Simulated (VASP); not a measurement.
# MoS2: single point with PBEsol

Crystal: MoS2.

```
Mo S
1.0
     3.20520    0.00000    0.00000
    -1.60260    2.77578    0.00000
     0.00000    0.00000   12.36629
Mo S
2 4
Direct
  0.33333 0.66667 0.25000
  0.66667 0.33333 0.75000
  0.33333 0.66667 0.62599
  0.66667 0.33333 0.12599
  0.33333 0.66667 0.87401
  0.66667 0.33333 0.37401
```

```
Program                : VASP 6.6.1
Task                   : single point
Functional             : PBEsol
Potentials or basis    : VASP PAW PBE potentials, release 64 (Mo_sv, S)
Cutoff                 : 520 eV
k mesh                 : 12 × 12 × 4
Occupations            : methfessel-paxton, width 0.105 eV
Spin                   : no spin polarisation
Dipole correction      : no
Further INCAR settings : ALGO = Normal; EDIFF = 1e-07; NBANDS = 35
```

The pressure is -3.1 GPa, the largest force is 0.073 eV/Å and the band gap on the k mesh is 0.73 eV (least direct gap 1.51 eV).

Forces on the atoms (eV/Å):
```
Mo   0.000  0.000  0.000
Mo   0.000  0.000  0.000
S    0.000  0.000 -0.073
S    0.000  0.000 -0.073
S    0.000  0.000  0.073
S    0.000  0.000  0.073
```

Stress tensor (GPa, compression positive):
```
-5.02  0.00  0.00
 0.00 -5.02  0.00
 0.00  0.00  0.80
```

Levels at points of the mesh, in eV from the valence-band top:
| k point | band 23 | band 24 | band 25 | band 26 | band 27 | band 28 | band 29 | band 30 |
| --- | --- | --- | --- | --- | --- | --- | --- | --- |
| (0.00, 0.00, 0.00) | -2.40 | -1.22 | -1.06 | 0.00 | 1.92 | 1.92 | 1.94 | 1.94 |
| (0.50, 0.00, 0.00) | -1.96 | -1.80 | -1.51 | -1.37 | 1.35 | 1.39 | 1.80 | 2.00 |
| (0.00, 0.00, 0.50) | -2.42 | -2.42 | -0.26 | -0.26 | 1.93 | 1.93 | 1.93 | 1.93 |
| (0.50, 0.00, 0.50) | -1.88 | -1.88 | -1.43 | -1.43 | 1.37 | 1.37 | 1.91 | 1.91 |

Wall time 110 s on 1 thread of Intel Xeon 8481C, with other jobs on the host, peak memory 0.33 GiB.

Caveat: the stress differs along the axes, from -5 to 1 GPa; the PAW data sets were made with another functional, which shifts forces and pressure a little; this functional lacks dispersion, which binds layers or chains, so the pressure and a relaxed spacing across them are unreliable. As with any semilocal functional, this PBEsol gap is likely too small.
